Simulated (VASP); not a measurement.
# Al in VASP: single point with PBE

Aim: the single point of Al with PBE.

Everything below comes from runs of VASP 6.6.1. Logs are shortened: lines on timing, memory, paths and dates and some standing lists are left out, and cuts for length are marked.

## 1. The cell of the first run

The cell holds a slab with vacuum, 8 atoms: a = 4.019 Å, b = 4.019 Å, c = 29.455 Å, α = 90.00°, β = 90.00°, γ = 90.00°.

## 2. Single point, PBE

Input file INCAR:

```
SYSTEM = Al
ALGO     = Normal         ! electronic algorithm
DIPOL    = 0.5 0.5 0.685
EDIFF    = 1E-6           ! SCF threshold, eV
ENCUT    = 400            ! plane-wave cutoff, eV
GGA      = PE             ! functional
GGA_COMPAT= .False.      
IDIPOL   = 3            
ISIF     = 2              ! what is computed and relaxed
ISMEAR   = 1              ! smearing method
LASPH    = .True.         ! aspherical terms in the spheres
LCHARG   = .True.         ! write CHGCAR
LDIPOL   = .True.       
LELF     = .True.         ! ELF
LREAL    = .False.        ! projectors in reciprocal space
LVACPOTAV= .True.       
LVHAR    = .True.       
LWAVE    = .False.        ! write WAVECAR
NBANDS   = 22             ! bands
NELM     = 120            ! most SCF steps
NELMDL   = -8           
PREC     = Accurate       ! precision mode
SIGMA    = 0.1            ! smearing width, eV
```

Input file KPOINTS:

```
k-points
0
Gamma
  8 8 1
  0 0 0
```

Input file POSCAR:

```
Al
1.0
    4.0194531623      0.0000000000      0.0000000000
    0.0000000000      4.0194531623      0.0000000000
    0.0000000000      0.0000000000     29.4547966621
Al
8
Direct
    0.5000000000      0.5000000000      0.5809670947
    0.0000000000      0.0000000000      0.5809538696
    0.0000000000      0.5000000000      0.6511704052
    0.5000000000      0.0000000000      0.6511704052
    0.5000000000      0.5000000000      0.7196726989
    0.0000000000      0.0000000000      0.7196733774
    0.0000000000      0.5000000000      0.7898836298
    0.5000000000      0.0000000000      0.7898836298
```

Potentials or basis: VASP PAW PBE potentials, release 64 (Al).

Run with:

```
> cat potpaw_PBE.64/Al/POTCAR > POTCAR
> mpirun -np 1 vasp_std > vasp.out
```

OUTCAR:

```text
SYSTEM = Al
   EDIFF = 1E-6
   ENCUT = 400
   GGA = PE
   ISIF = 2
   ISMEAR = 1
   LASPH = .True.
   LREAL = .False.
   NELM = 120
   NELMDL = -8
   PREC = Accurate

 ion  position               nearest neighbor table
   1  0.500  0.500  0.581-   2 2.84   2 2.84   2 2.84   2 2.84   4 2.88   4 2.88   3 2.88   3 2.88

   2  0.000  0.000  0.581-   1 2.84   1 2.84   1 2.84   1 2.84   3 2.88   4 2.88   4 2.88   3 2.88

   3  0.000  0.500  0.651-   4 2.84   4 2.84   4 2.84   4 2.84   5 2.85   5 2.85   6 2.85   6 2.85
                             1 2.88   1 2.88   2 2.88   2 2.88
   4  0.500  0.000  0.651-   3 2.84   3 2.84   3 2.84   3 2.84   5 2.85   5 2.85   6 2.85   6 2.85
                             1 2.88   1 2.88   2 2.88   2 2.88
   5  0.500  0.500  0.720-   6 2.84   6 2.84   6 2.84   6 2.84   4 2.85   3 2.85   3 2.85   4 2.85
                             7 2.88   8 2.88   7 2.88   8 2.88
   6  0.000  0.000  0.720-   5 2.84   5 2.84   5 2.84   5 2.84   4 2.85   4 2.85   3 2.85   3 2.85
                             7 2.88   8 2.88   8 2.88   7 2.88
   7  0.000  0.500  0.790-   8 2.84   8 2.84   8 2.84   8 2.84   6 2.88   6 2.88   5 2.88   5 2.88

   8  0.500  0.000  0.790-   7 2.84   7 2.84   7 2.84   7 2.84   6 2.88   6 2.88   5 2.88   5 2.88

  LATTYP: Found a simple tetragonal cell.
 ALAT       =     4.0194531623
 C/A-ratio  =     7.3280606771

  Lattice vectors:

 A1 = (   4.0194531623,   0.0000000000,   0.0000000000)
 A2 = (   0.0000000000,   4.0194531623,   0.0000000000)
 A3 = (   0.0000000000,   0.0000000000,  29.4547966621)

Analysis of symmetry for initial positions (statically):
=====================================================================
 Subroutine PRICEL returns:
 Original cell was already a primitive cell.

 Routine SETGRP: Setting up the symmetry group for a
 simple tetragonal supercell.

 Subroutine GETGRP returns: Found 16 space group operations
 (whereof  8 operations were pure point group operations)
 out of a pool of 16 trial point group operations.

The static configuration has the point symmetry C_4v.
 The point group associated with its full space group is D_4h.

Analysis of symmetry for dynamics (positions and initial velocities):
=====================================================================
 Subroutine PRICEL returns:
 Original cell was already a primitive cell.

 Routine SETGRP: Setting up the symmetry group for a
 simple tetragonal supercell.

 Subroutine GETGRP returns: Found 16 space group operations
 (whereof  8 operations were pure point group operations)
 out of a pool of 16 trial point group operations.

The dynamic configuration has the point symmetry C_4v.
 The point group associated with its full space group is D_4h.

 Subroutine INISYM returns: Found 16 space group operations
 (whereof  8 operations are pure point group operations),
 and found     1 'primitive' translations

----------------------------------------------------------------------------------------

                                     Primitive cell

  volume of cell :     475.8718

  direct lattice vectors                    reciprocal lattice vectors
     4.019453162  0.000000000  0.000000000     0.248790062  0.000000000  0.000000000
     0.000000000  4.019453162  0.000000000     0.000000000  0.248790062  0.000000000
     0.000000000  0.000000000 29.454796662     0.000000000  0.000000000  0.033950328

  length of vectors
     4.019453162  4.019453162 29.454796662     0.248790062  0.248790062  0.033950328

  position of ions in fractional coordinates (direct lattice)
     0.500000000  0.500000000  0.580967095
     0.000000000  0.000000000  0.580953870
     0.000000000  0.500000000  0.651170405
     0.500000000  0.000000000  0.651170405
     0.500000000  0.500000000  0.719672699
     0.000000000  0.000000000  0.719673377
     0.000000000  0.500000000  0.789883630
     0.500000000  0.000000000  0.789883630

  ion indices of the primitive-cell ions
   primitive index   ion index
                 1           1
                 2           2
                 3           3
                 4           4
                 5           5
                 6           6
                 7           7
                 8           8

----------------------------------------------------------------------------------------

 KPOINTS: k-points

Automatic generation of k-mesh.
 Grid dimensions read from file:
 generate k-points for:    8    8    1

 Generating k-lattice:

  Cartesian coordinates                     Fractional coordinates (reciprocal lattice)
     0.031098758  0.000000000  0.000000000     0.125000000  0.000000000  0.000000000
     0.000000000  0.031098758  0.000000000     0.000000000  0.125000000  0.000000000
     0.000000000  0.000000000  0.033950328     0.000000000  0.000000000  1.000000000

  Length of vectors
     0.031098758  0.031098758  0.033950328

  Shift w.r.t. Gamma in fractional coordinates (k-lattice)
     0.000000000  0.000000000  0.000000000

 Subroutine IBZKPT returns following result:
 ===========================================

 Found     15 irreducible k-points:

 Following reciprocal coordinates:
            Coordinates               Weight
  0.000000  0.000000  0.000000      1.000000
  0.125000  0.000000  0.000000      4.000000
  0.250000  0.000000  0.000000      4.000000
  0.375000  0.000000  0.000000      4.000000
  0.500000  0.000000  0.000000      2.000000
  0.125000  0.125000  0.000000      4.000000
  0.250000  0.125000  0.000000      8.000000
  0.375000  0.125000  0.000000      8.000000
  0.500000  0.125000  0.000000      4.000000
  0.250000  0.250000  0.000000      4.000000
  0.375000  0.250000  0.000000      8.000000
  0.500000  0.250000  0.000000      4.000000
  0.375000  0.375000  0.000000      4.000000
  0.500000  0.375000  0.000000      4.000000
  0.500000  0.500000  0.000000      1.000000
   k-points           NKPTS =     15   k-points in BZ     NKDIM =     15   number of bands    NBANDS=     22
   number of dos      NEDOS =    301   number of ions     NIONS =      8
   total plane-waves  NPLWV = 150528
   dimension x,y,z NGX =    28 NGY =   28 NGZ =  192
   dimension x,y,z NGXF=    56 NGYF=   56 NGZF=  384
   ions per type =               8
   NGX,Y,Z   is equivalent  to a cutoff of  11.58, 11.58, 10.84 a.u.
   NGXF,Y,Z  is equivalent  to a cutoff of  23.16, 23.16, 21.67 a.u.
 SYSTEM =  Al
   PREC   = accura    normal or accurate (medium, high low for compatibility)
   ISTART =      0    job   : 0-new  1-cont  2-samecut
   ICHARG =      2    charge: 1-file 2-atom 10-const
   ISPIN  =      1    spin polarized calculation?
   LNONCOLLINEAR =      F non collinear calculations
   LSORBIT =      F    spin-orbit coupling
   LASPH  =      T    aspherical Exc in radial PAW
   ENCUT  =  400.0 eV  29.40 Ry    5.42 a.u.   6.55  6.55 48.03*2*pi/ulx,y,z
   NELM   =    120;   NELMIN=  2; NELMDL= -8     # of ELM steps
   EDIFF  = 0.1E-05   stopping-criterion for ELM
   LREAL  =      F    real-space projection
   EDIFFG = 0.1E-04   stopping-criterion for IOM
   NSW    =      0    number of steps for IOM
   IBRION =     -1    ionic relax: 0-MD 1-quasi-New 2-CG
   NFREE  =      0    steps in history (QN), initial steepest desc. (CG)
   ISIF   =      2    stress and relaxation
   ISYM   =      2    0-nonsym 1-usesym 2-fastsym
   POTIM  = 0.5000    time-step for ionic-motion
   TEBEG  =    0.0;   TEEND  =   0.0 temperature during run
   PSTRESS=    0.0 pullay stress
   NELECT =      24.0000    total number of electrons
   NUPDOWN=      -1.0000    fix difference up-down
   EMIN   =  10.00;   EMAX   =-10.00  energy-range for DOS
   EFERMI =   0.00;   METHOD = LEGACY
   ISMEAR =     1;   SIGMA  =   0.10  broadening in eV -4-tet -1-fermi 0-gaus
   EFERMI_NEDOS =   21; number of points for ismear=-14 and -15
   IALGO  =     38    algorithm
   IMIX   =      4    mixing-type and parameters
     AMIX     =   0.40;   BMIX     =  1.00
     AMIX_MAG =   1.60;   BMIX_MAG =  1.00
  volume/ion in A,a.u.               =      59.48       401.42
  Fermi-wavevector in a.u.,A,eV,Ry     =   0.604851  1.143003  4.977624  0.365845
  Thomas-Fermi vector in A             =   1.658358
   LORBIT       =      0    0 simple, 1 ext, 2 COOP (PROOUT), +10 PAW based schemes
   GGA     = PE    functional components
   LHFCALC =     F    Hartree Fock is set to
   AEXX    =    0.0000 exact exchange contribution
   IVDW    =     0    specifies the selected vdW correction
   LEPSILON=     F    determine dielectric tensor
   LRPA    =     F    only Hartree local field effects (RPA)
 non-spin polarized calculation
 Methfessel and Paxton  Order N= 1 SIGMA  =   0.10
  energy-cutoff  :      400.00
  volume of cell :      475.87
 maximum number of plane-waves:      8753
 NGX is ok and might be reduce to    28

 dipolmoment           0.000000      0.000000     -0.000052 electrons x Angstroem

 number of electron      24.0000000 magnetization

 dipolmoment           0.000000      0.000000      0.000001 electrons x Angstroem

 Free energy of the ion-electron system (eV)
  ---------------------------------------------------
  ext. energy  EPLUGINS =         0.00000000
  ---------------------------------------------------
  free energy    TOTEN  =       -28.09753493 eV

  energy without entropy =      -28.09064683  energy(sigma->0) =      -28.09523890

 E-fermi :  -0.8274     XC(G=0):  -3.5130

 val. band max:       -0.8438450194   @ k =   0.5000   0.2500   0.0000
 cond. band min:      -0.8224952873   @ k =   0.5000   0.5000   0.0000
 fundamental gap:      0.0213497321
 Fermi energy:        -0.8273507777

 k-point     1 :       0.0000    0.0000    0.0000
  band No.  band energies     occupation
      1     -11.4295      2.00000
      2     -10.0360      2.00000
      3      -7.9823      2.00000
      4      -5.1960      2.00000
      5      -3.1792      2.00000
      6      -3.1792      2.00000
[... 14 lines left out ...]
     21       2.6534      0.00000
     22       3.3345      0.00000
[... 327 lines left out ...]
  band No.  band energies     occupation
      1      -6.9349      2.00000
      2      -6.9347      2.00000
      3      -6.9347      2.00000
      4      -6.9345      2.00000
      5      -5.5676      2.00000
      6      -5.5675      2.00000
[... 14 lines left out ...]
     21       4.9923      0.00000
     22       4.9924      0.00000

------------------------ aborting loop because EDIFF is reached ----------------------------------------

  FORCE on cell =-STRESS in cart. coord.  units (eV):
  Direction    XX          YY          ZZ          XY          YZ          ZX
  --------------------------------------------------------------------------------------
  -------------------------------------------------------------------------------------
  Total       -2.7299720     -2.7299720     -0.0395611      0.0000000      0.0000000      0.0000000
  in kB       -9.1913392     -9.1913392     -0.1331954      0.0000000      0.0000000      0.0000000
  external PRESSURE =      -6.1719579 kB  Pullay stress =       0.0000000 kB

 VOLUME and BASIS-vectors are now :
 -----------------------------------------------------------------------------
  energy-cutoff  :      400.00
  volume of cell :      475.87
      direct lattice vectors                 reciprocal lattice vectors
     4.019453162  0.000000000  0.000000000     0.248790062  0.000000000  0.000000000
     0.000000000  4.019453162  0.000000000     0.000000000  0.248790062  0.000000000
     0.000000000  0.000000000 29.454796662     0.000000000  0.000000000  0.033950328

 POSITION                                       TOTAL-FORCE (eV/Angst)
 -----------------------------------------------------------------------------------
      2.00973      2.00973     17.11227        -0.000000      0.000000      0.003100
      0.00000      0.00000     17.11188        -0.000000      0.000000      0.003593
      0.00000      2.00973     19.18009        -0.000000      0.000000     -0.005889
      2.00973      0.00000     19.18009        -0.000000     -0.000000     -0.005889
      2.00973      2.00973     21.19781        -0.000000      0.000000      0.005915
      0.00000      0.00000     21.19783        -0.000000     -0.000000      0.005863
      0.00000      2.00973     23.26586         0.000000      0.000000     -0.003346
      2.00973      0.00000     23.26586         0.000000      0.000000     -0.003346
 -----------------------------------------------------------------------------------
    total drift:                               -0.000000     -0.000000      0.000137

  FREE ENERGIE OF THE ION-ELECTRON SYSTEM (eV)
  ---------------------------------------------------
  free  energy   TOTEN  =       -28.0975349300 eV

  energy  without entropy=      -28.0906468344  energy(sigma->0) =      -28.09523890

 vacuum level on the upper side and lower side of the slab         3.428         3.428
```

Wall time 3.3 min (1 thread of Intel Xeon (Emerald Rapids), shared host); peak memory 0.41 GiB.

What came out:

```
Free energy            : -28.0975 eV
Largest force          : 0.006 eV/Å
Band gap on the k mesh : zero (bands 12 and 13 overlap by 1.73 eV)
```

Forces on the atoms (eV/Å):
```
Al   0.000  0.000  0.003
Al   0.000  0.000  0.004
Al   0.000  0.000 -0.006
Al   0.000  0.000 -0.006
Al   0.000  0.000  0.006
Al   0.000  0.000  0.006
Al   0.000  0.000 -0.003
Al   0.000  0.000 -0.003
```

Levels at points of the mesh, in eV from the Fermi level:
```csv
k point,band 8,band 9,band 10,band 11,band 12,band 13,band 14,band 15,band 16,band 17
"(0.00, 0.00, 0.00)",-1.05,-1.05,-0.98,-0.98,0.46,0.46,0.85,0.85,1.35,2.39
"(0.50, 0.00, 0.00)",-2.17,-0.25,-0.25,0.06,0.06,1.05,1.05,1.23,1.23,2.63
"(0.50, 0.50, 0.00)",-4.74,-2.75,-2.75,-2.75,-2.75,0.00,0.00,0.00,0.00,2.31
```

The gap in the log of VASP goes by the Fermi energy; the results here count the filled bands.